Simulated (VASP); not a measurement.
# Gd (Pm-3m) in VASP: notebook

The runs below take Gd through electric field gradients, with PBE.

Everything below comes from runs of VASP 6.6.1. Logs are shortened: lines on timing, memory, paths and dates and some standing lists are left out, and cuts for length are marked.

**1. The cell of the first run**

Symmetry: Pm-3m, No. 221, cubic system. The conventional cell has a = 3.260 Å, b = 3.260 Å, c = 3.260 Å, α = 90.00°, β = 90.00°, γ = 90.00°. Gd (site symmetry m-3m) has 6 Gd at 3.26 Å within 4.3 Å.

This isn't the form of Gd at room conditions, which is hcp.

**2. Electric field gradients, PBE, collinear spin, ferromagnetic start**

INCAR reads:

```
ALGO = Normal
EDIFF = 1E-8
ENCUT = 520
GGA = PE
GGA_COMPAT = F
ISIF = 2
ISMEAR = -1
ISPIN = 2
LASPH = T
LCHARG = F
LEFG = T
LMAXMIX = 6
LORBIT = 11
LREAL = F
LWAVE = F
MAGMOM = 7
NBANDS = 19
NELM = 200
PREC = Accurate
SIGMA = 0.05
```

KPOINTS reads:

```
k-points
0
Gamma
  10 10 10
```

POSCAR reads:

```
Gd
1.0
    3.2602005662      0.0000000000      0.0000000000
    0.0000000000      3.2602005662      0.0000000000
    0.0000000000      0.0000000000      3.2602005662
Gd
1
Direct
    0.0000000000      0.0000000000      0.0000000000
```

Potentials or basis: VASP PAW PBE potentials, release 64 (Gd).

Started as:

```bash
cat potpaw_PBE.64/Gd/POTCAR > POTCAR
mpirun -np 1 vasp_std > vasp.out
```

OUTCAR:

```text
EDIFF = 1E-8
   ENCUT = 520
   GGA = PE
   ISIF = 2
   ISMEAR = -1
   ISPIN = 2
   LASPH = T
   LORBIT = 11
   LREAL = F
   NELM = 200
   PREC = Accurate

 ion  position               nearest neighbor table
   1  0.000  0.000  0.000-

  LATTYP: Found a simple cubic cell.
 ALAT       =     3.2602005662

  Lattice vectors:

 A1 = (   3.2602005662,   0.0000000000,   0.0000000000)
 A2 = (   0.0000000000,   3.2602005662,   0.0000000000)
 A3 = (   0.0000000000,   0.0000000000,   3.2602005662)

Analysis of symmetry for initial positions (statically):
=====================================================================
 Subroutine PRICEL returns:
 Original cell was already a primitive cell.

 Routine SETGRP: Setting up the symmetry group for a
 simple cubic supercell.

 Subroutine GETGRP returns: Found 48 space group operations
 (whereof 48 operations were pure point group operations)
 out of a pool of 48 trial point group operations.

The static configuration has the point symmetry O_h .

Analysis of symmetry for dynamics (positions and initial velocities):
=====================================================================
 Subroutine PRICEL returns:
 Original cell was already a primitive cell.

 Routine SETGRP: Setting up the symmetry group for a
 simple cubic supercell.

 Subroutine GETGRP returns: Found 48 space group operations
 (whereof 48 operations were pure point group operations)
 out of a pool of 48 trial point group operations.

The dynamic configuration has the point symmetry O_h .

Analysis of structural, dynamic, and magnetic symmetry:
=====================================================================
 Subroutine PRICEL returns:
 Original cell was already a primitive cell.

 Routine SETGRP: Setting up the symmetry group for a
 simple cubic supercell.

 Subroutine GETGRP returns: Found 48 space group operations
 (whereof 48 operations were pure point group operations)
 out of a pool of 48 trial point group operations.

The overall configuration has the point symmetry O_h .

 Subroutine INISYM returns: Found 48 space group operations
 (whereof 48 operations are pure point group operations),
 and found     1 'primitive' translations

----------------------------------------------------------------------------------------

                                     Primitive cell

  volume of cell :      34.6524

  direct lattice vectors                    reciprocal lattice vectors
     3.260200566  0.000000000  0.000000000     0.306729595  0.000000000  0.000000000
     0.000000000  3.260200566  0.000000000     0.000000000  0.306729595  0.000000000
     0.000000000  0.000000000  3.260200566     0.000000000  0.000000000  0.306729595

  length of vectors
     3.260200566  3.260200566  3.260200566     0.306729595  0.306729595  0.306729595

  position of ions in fractional coordinates (direct lattice)
     0.000000000  0.000000000  0.000000000

  ion indices of the primitive-cell ions
   primitive index   ion index
                 1           1

----------------------------------------------------------------------------------------

 KPOINTS: k-points

Automatic generation of k-mesh.
 Grid dimensions read from file:
 generate k-points for:   10   10   10

 Generating k-lattice:

  Cartesian coordinates                     Fractional coordinates (reciprocal lattice)
     0.030672960  0.000000000  0.000000000     0.100000000  0.000000000  0.000000000
     0.000000000  0.030672960  0.000000000     0.000000000  0.100000000  0.000000000
     0.000000000  0.000000000  0.030672960     0.000000000  0.000000000  0.100000000

  Length of vectors
     0.030672960  0.030672960  0.030672960

  Shift w.r.t. Gamma in fractional coordinates (k-lattice)
     0.000000000  0.000000000  0.000000000

 Subroutine IBZKPT returns following result:
 ===========================================

 Found     56 irreducible k-points:

 Following reciprocal coordinates:
            Coordinates               Weight
  0.000000  0.000000  0.000000      1.000000
  0.100000  0.000000  0.000000      6.000000
  0.200000  0.000000  0.000000      6.000000
  0.300000  0.000000  0.000000      6.000000
  0.400000  0.000000  0.000000      6.000000
  0.500000  0.000000  0.000000      3.000000
[... 16 lines left out ...]
  0.200000  0.100000  0.100000     24.000000
  0.300000  0.100000  0.100000     24.000000
 [... further k-points ...]
   k-points           NKPTS =     56   k-points in BZ     NKDIM =     56   number of bands    NBANDS=     19
   number of dos      NEDOS =    301   number of ions     NIONS =      1
   total plane-waves  NPLWV =  13824
   dimension x,y,z NGX =    24 NGY =   24 NGZ =   24
   dimension x,y,z NGXF=    48 NGYF=   48 NGZF=   48
   ions per type =               1
   NGX,Y,Z   is equivalent  to a cutoff of  12.24, 12.24, 12.24 a.u.
   NGXF,Y,Z  is equivalent  to a cutoff of  24.48, 24.48, 24.48 a.u.
 SYSTEM =  unknown system
   PREC   = accura    normal or accurate (medium, high low for compatibility)
   ISTART =      0    job   : 0-new  1-cont  2-samecut
   ICHARG =      2    charge: 1-file 2-atom 10-const
   ISPIN  =      2    spin polarized calculation?
   LNONCOLLINEAR =      F non collinear calculations
   LSORBIT =      F    spin-orbit coupling
   LASPH  =      T    aspherical Exc in radial PAW
   ENCUT  =  520.0 eV  38.22 Ry    6.18 a.u.   6.06  6.06  6.06*2*pi/ulx,y,z
   NELM   =    200;   NELMIN=  2; NELMDL= -5     # of ELM steps
   EDIFF  = 0.1E-07   stopping-criterion for ELM
   LREAL  =      F    real-space projection
   EDIFFG = 0.1E-06   stopping-criterion for IOM
   NSW    =      0    number of steps for IOM
   IBRION =     -1    ionic relax: 0-MD 1-quasi-New 2-CG
   NFREE  =      0    steps in history (QN), initial steepest desc. (CG)
   ISIF   =      2    stress and relaxation
   ISYM   =      2    0-nonsym 1-usesym 2-fastsym
   POTIM  = 0.5000    time-step for ionic-motion
   TEBEG  =    0.0;   TEEND  =   0.0 temperature during run
   PSTRESS=    0.0 pullay stress
   NELECT =      18.0000    total number of electrons
   NUPDOWN=      -1.0000    fix difference up-down
   EMIN   =  10.00;   EMAX   =-10.00  energy-range for DOS
   EFERMI =   0.00;   METHOD = LEGACY
   ISMEAR =    -1;   SIGMA  =   0.05  broadening in eV -4-tet -1-fermi 0-gaus
   EFERMI_NEDOS =   21; number of points for ismear=-14 and -15
   IALGO  =     38    algorithm
   IMIX   =      4    mixing-type and parameters
     AMIX     =   0.40;   BMIX     =  1.00
     AMIX_MAG =   1.60;   BMIX_MAG =  1.00
  volume/ion in A,a.u.               =      34.65       233.85
  Fermi-wavevector in a.u.,A,eV,Ry     =   1.315996  2.486872 23.563200  1.731846
  Thomas-Fermi vector in A             =   2.446140
   LORBIT       =     11    0 simple, 1 ext, 2 COOP (PROOUT), +10 PAW based schemes
   GGA     = PE    functional components
   LHFCALC =     F    Hartree Fock is set to
   AEXX    =    0.0000 exact exchange contribution
   IVDW    =     0    specifies the selected vdW correction
   LEPSILON=     F    determine dielectric tensor
   LRPA    =     F    only Hartree local field effects (RPA)
 spin polarized calculation
  energy-cutoff  :      520.00
  volume of cell :       34.65
 maximum number of plane-waves:       952
   NGX = 13   NGY = 13   NGZ = 13

 number of electron      17.9999996 magnetization       7.8797751

 Free energy of the ion-electron system (eV)
  ---------------------------------------------------
  ext. energy  EPLUGINS =         0.00000000
  ---------------------------------------------------
  free energy    TOTEN  =       -11.10791491 eV

  energy without entropy =      -11.09374073  energy(sigma->0) =      -11.10082782

 E-fermi :   2.6245     XC(G=0):  -9.6961

 val. band max:        2.5974422942   @ k =   0.5000   0.5000   0.1000
 cond. band min:       2.6306126301   @ k =   0.4000   0.4000   0.3000
 fundamental gap:      0.0331703359
 Fermi energy:         2.6245095920

 spin component 1

 k-point     1 :       0.0000    0.0000    0.0000
  band No.  band energies     occupation
      1     -42.8842      1.00000
      2     -19.8434      1.00000
      3     -19.8434      1.00000
      4     -19.8434      1.00000
      5      -2.4068      1.00000
      6      -2.4068      1.00000
[... 11 lines left out ...]
     18      13.2387      0.00000
     19      13.2387      0.00000

 k-point     2 :       0.1000    0.0000    0.0000
  band No.  band energies     occupation
      1     -42.8773      1.00000
      2     -19.9386      1.00000
      3     -19.8355      1.00000
      4     -19.8355      1.00000
      5      -2.4131      1.00000
      6      -2.4020      1.00000
[... 476 lines left out ...]
 k-point    24 :       0.3000    0.1000    0.1000
  band No.  band energies     occupation
      1     -42.8234      1.00000
      2     -20.4435      1.00000
      3     -19.8772      1.00000
      4     -19.8684      1.00000
      5      -2.4494      1.00000
      6      -2.4378      1.00000
[... 11 lines left out ...]
     18      10.7155      0.00000
     19      14.5934      0.00000

 [... further k-points ...]

 spin component 2

 k-point     1 :       0.0000    0.0000    0.0000
  band No.  band energies     occupation
      1     -39.5625      1.00000
      2     -17.3259      1.00000
      3     -17.3259      1.00000
      4     -17.3259      1.00000
      5      -1.1932      1.00000
      6       2.9411      0.00178
[... 11 lines left out ...]
     18      14.1560      0.00000
     19      14.1560      0.00000

 k-point     2 :       0.1000    0.0000    0.0000
  band No.  band energies     occupation
      1     -39.5545      1.00000
      2     -17.4345      1.00000
      3     -17.3164      1.00000
      4     -17.3164      1.00000
      5      -0.9727      1.00000
      6       2.9086      0.00339
[... 476 lines left out ...]
 k-point    24 :       0.3000    0.1000    0.1000
  band No.  band energies     occupation
      1     -39.4915      1.00000
      2     -18.0026      1.00000
      3     -17.3609      1.00000
      4     -17.3488      1.00000
      5       0.8038      1.00000
      6       2.8794      0.00607
[... 11 lines left out ...]
     18      11.9625      0.00000
     19      15.6902      0.00000

 [... further k-points ...]

------------------------ aborting loop because EDIFF is reached ----------------------------------------

  FORCE on cell =-STRESS in cart. coord.  units (eV):
  Direction    XX          YY          ZZ          XY          YZ          ZX
  --------------------------------------------------------------------------------------
  -------------------------------------------------------------------------------------
  Total        0.0056067      0.0056067      0.0056067      0.0000000      0.0000000     -0.0000000
  in kB        0.2592293      0.2592293      0.2592293      0.0000000      0.0000000     -0.0000000
  external PRESSURE =       0.2592293 kB  Pullay stress =       0.0000000 kB

 VOLUME and BASIS-vectors are now :
 -----------------------------------------------------------------------------
  energy-cutoff  :      520.00
  volume of cell :       34.65
      direct lattice vectors                 reciprocal lattice vectors
     3.260200566  0.000000000  0.000000000     0.306729595  0.000000000  0.000000000
     0.000000000  3.260200566  0.000000000     0.000000000  0.306729595  0.000000000
     0.000000000  0.000000000  3.260200566     0.000000000  0.000000000  0.306729595

 POSITION                                       TOTAL-FORCE (eV/Angst)
 -----------------------------------------------------------------------------------
      0.00000      0.00000      0.00000         0.000000      0.000000      0.000000
 -----------------------------------------------------------------------------------
    total drift:                                0.000000      0.000000      0.000000

  FREE ENERGIE OF THE ION-ELECTRON SYSTEM (eV)
  ---------------------------------------------------
  free  energy   TOTEN  =       -11.1079149087 eV

  energy  without entropy=      -11.0937407264  energy(sigma->0) =      -11.10082782

 Electric field gradients (V/A^2)
---------------------------------------------------------------------
 ion       V_xx      V_yy      V_zz      V_xy      V_xz      V_yz
---------------------------------------------------------------------
   1      -0.000    -0.000    -0.000     0.000     0.000    -0.000
---------------------------------------------------------------------

 Electric field gradients after diagonalization (V/A^2)
 (convention: |V_zz| > |V_xx| > |V_yy|)
----------------------------------------------------------------------
 ion       V_xx      V_yy      V_zz     asymmetry (V_yy - V_xx)/ V_zz
----------------------------------------------------------------------
   1      -0.000    -0.000    -0.000      -0.078
----------------------------------------------------------------------

           NMR quadrupolar parameters

 Cq : quadrupolar parameter    Cq=e*Q*V_zz/h
 eta: asymmetry parameters     (V_yy - V_xx)/ V_zz
 Q  : nuclear electric quadrupole moment in mb (millibarn)
----------------------------------------------------------------------
 ion       Cq(MHz)       eta       Q (mb)
----------------------------------------------------------------------
   1      -0.000      -0.078       1.000
----------------------------------------------------------------------

 total charge

# of ion       s       p       d       f       tot
--------------------------------------------------
    1        2.071   5.544   0.667   6.982  15.264

 magnetization (x)

# of ion       s       p       d       f       tot
--------------------------------------------------
    1        0.024  -0.070   0.382   6.813   7.149
```

Wall time 2.5 min (1 thread of Intel Xeon 8259CL, shared host); peak memory 0.2 GiB.

Results:

- Free energy: -11.1079 eV
- Pressure: 0.0 GPa
- Net moment: 7.88 μB per cell
- Site moments: Gd +7.15 μB
- Largest electric field gradient by atom: zero within the noise of the run
- Valence electrons inside the program's atomic spheres: Gd 15.26

Caveat: spin-orbit coupling is left out, which moves the levels of the heavy elements; semilocal functionals describe open f shells poorly, which spoils levels, moments and volumes.

**3. Electric field gradients, PBE, collinear spin, ferromagnetic start (35.69 Å³/atom)**

This run uses another cell than the first one, of 35.69 Å³/atom.

INCAR reads:

```
PREC = Accurate ; ENCUT = 520
EDIFF = 1E-8 ; ISMEAR = -1
SIGMA = 0.05 ; LREAL = False
LASPH = True ; NELM = 200
ALGO = Normal ; ISIF = 2
LWAVE = False ; LCHARG = False
ISPIN = 2 ; MAGMOM = 7
LORBIT = 11 ; LMAXMIX = 6
GGA = PE ; LEFG = True
NBANDS = 19 ; GGA_COMPAT = False
```

KPOINTS reads:

```
Automatic mesh
0
Gamma
  10 10 10
```

POSCAR reads:

```
Gd
1.0
    3.2924818792      0.0000000000      0.0000000000
    0.0000000000      3.2924818792      0.0000000000
    0.0000000000      0.0000000000      3.2924818792
Gd
1
Direct
    0.0000000000      0.0000000000      0.0000000000
```

Potentials or basis: VASP PAW PBE potentials, release 64 (Gd).

Started as:

```bash
cat potpaw_PBE.64/Gd/POTCAR > POTCAR
mpirun -np 1 vasp_std > vasp.out
```

OUTCAR:

```text
PREC = Accurate
   ENCUT = 520
   EDIFF = 1E-8
   ISMEAR = -1
   LREAL = False
   LASPH = True
   NELM = 200
   ISIF = 2
   ISPIN = 2
   LORBIT = 11
   GGA = PE

 ion  position               nearest neighbor table
   1  0.000  0.000  0.000-

  LATTYP: Found a simple cubic cell.
 ALAT       =     3.2924818792

  Lattice vectors:

 A1 = (   3.2924818792,   0.0000000000,   0.0000000000)
 A2 = (   0.0000000000,   3.2924818792,   0.0000000000)
 A3 = (   0.0000000000,   0.0000000000,   3.2924818792)

[... 1286 lines left out ...]

 Electric field gradients (V/A^2)
---------------------------------------------------------------------
 ion       V_xx      V_yy      V_zz      V_xy      V_xz      V_yz
---------------------------------------------------------------------
   1      -0.000     0.000     0.000    -0.000     0.000     0.000
---------------------------------------------------------------------

 Electric field gradients after diagonalization (V/A^2)
 (convention: |V_zz| > |V_xx| > |V_yy|)
----------------------------------------------------------------------
 ion       V_xx      V_yy      V_zz     asymmetry (V_yy - V_xx)/ V_zz
----------------------------------------------------------------------
   1       0.000     0.000    -0.000       0.623
----------------------------------------------------------------------

           NMR quadrupolar parameters

 Cq : quadrupolar parameter    Cq=e*Q*V_zz/h
 eta: asymmetry parameters     (V_yy - V_xx)/ V_zz
 Q  : nuclear electric quadrupole moment in mb (millibarn)
----------------------------------------------------------------------
 ion       Cq(MHz)       eta       Q (mb)
----------------------------------------------------------------------
   1      -0.000       0.623       1.000
----------------------------------------------------------------------

 total charge

# of ion       s       p       d       f       tot
--------------------------------------------------
    1        2.070   5.545   0.651   6.985  15.251

 magnetization (x)

# of ion       s       p       d       f       tot
--------------------------------------------------
    1        0.023  -0.070   0.377   6.811   7.141
```

OSZICAR:

```text
N       E                     dE             d eps       ncg     rms          rms(c)
DAV:   1     0.100490877109E+03    0.10049E+03   -0.64126E+03  5416   0.477E+03
DAV:   2     0.640496742794E+01   -0.94086E+02   -0.82926E+02  5467   0.326E+02
DAV:   3    -0.725727269858E+01   -0.13662E+02   -0.13302E+02  6423   0.992E+01
DAV:   4    -0.889226822686E+01   -0.16350E+01   -0.16231E+01  8416   0.264E+01
[... 24 lines left out ...]
DAV:  29    -0.111062083062E+02   -0.14423E-07   -0.17559E-09  3103   0.490E-04    0.667E-03
DAV:  30    -0.111062082700E+02    0.36238E-07   -0.12893E-08  2710   0.266E-03    0.344E-03
DAV:  31    -0.111062082826E+02   -0.12610E-07   -0.22346E-09  2551   0.138E-03    0.322E-03
DAV:  32    -0.111062082723E+02    0.10289E-07   -0.81152E-10  2506   0.522E-04    0.207E-03
DAV:  33    -0.111062082727E+02   -0.36380E-09   -0.48699E-10  2461   0.467E-04
   1 F= -.11106208E+02 E0= -.11098406E+02  d E =-.156044E-01  mag=     7.8802
```

stdout:

```text
POSCAR found type information on POSCAR Gd
 POSCAR found :  1 types and       1 ions
 scaLAPACK will be used
 LDA part: xc-table for (Slater+PW92), standard interpolation
 POSCAR, INCAR and KPOINTS ok, starting setup
 FFT: planning ... GRIDC
 FFT: planning ... GRID_SOFT
 FFT: planning ... GRID
 WAVECAR not read
 entering main loop
ion   1
```

It took 3.2 min on 1 thread of Intel Xeon 8259CL, shared host; peak memory 0.2 GiB.

Results:

* Free energy: -11.1062 eV
* Pressure: -0.7 GPa
* Net moment: 7.88 μB per cell
* Site moments: Gd +7.14 μB
* Largest electric field gradient by atom: zero within the noise of the run
* Valence electrons inside the program's atomic spheres: Gd 15.25

Levels at points of the mesh, in eV from the Fermi level:
Spin up:
```csv
k point,band 9,band 10,band 11,band 12,band 13,band 14,band 15,band 16,band 17,band 18
"(0.00, 0.00, 0.00)",-4.99,-4.99,-4.94,-4.71,-1.29,-1.29,5.31,5.31,5.31,10.38
"(0.50, 0.00, 0.00)",-4.97,-4.92,-4.92,-2.25,-0.59,0.27,2.50,2.50,5.61,7.83
"(0.50, 0.50, 0.00)",-5.00,-4.94,-4.91,-2.20,-0.48,3.09,3.09,3.80,3.80,7.00
"(0.50, 0.50, 0.50)",-4.96,-4.96,-4.96,-1.00,-1.00,-1.00,5.74,7.21,7.21,8.14
```
Spin down:
| k point | band 1 | band 2 | band 3 | band 4 | band 5 | band 6 | band 7 | band 8 | band 9 | band 10 |
| --- | --- | --- | --- | --- | --- | --- | --- | --- | --- | --- |
| (0.00, 0.00, 0.00) | -42.21 | -20.01 | -20.01 | -20.01 | -3.78 | 0.36 | 0.36 | 0.37 | 0.37 | 0.37 |
| (0.50, 0.00, 0.00) | -42.14 | -20.97 | -19.92 | -19.92 | -0.91 | 0.07 | 0.23 | 0.42 | 0.42 | 0.46 |
| (0.50, 0.50, 0.00) | -42.06 | -20.83 | -20.83 | -19.83 | -1.46 | 0.24 | 0.24 | 0.38 | 0.43 | 0.43 |
| (0.50, 0.50, 0.50) | -41.99 | -20.70 | -20.70 | -20.70 | -0.02 | -0.02 | -0.02 | 0.16 | 0.38 | 0.38 |

Caveat: spin-orbit coupling is left out, which moves the levels of the heavy elements; semilocal functionals describe open f shells poorly, which spoils levels, moments and volumes. The state reached can hang on the start; a lower one may exist.

(Continued in part 2 of 2.)
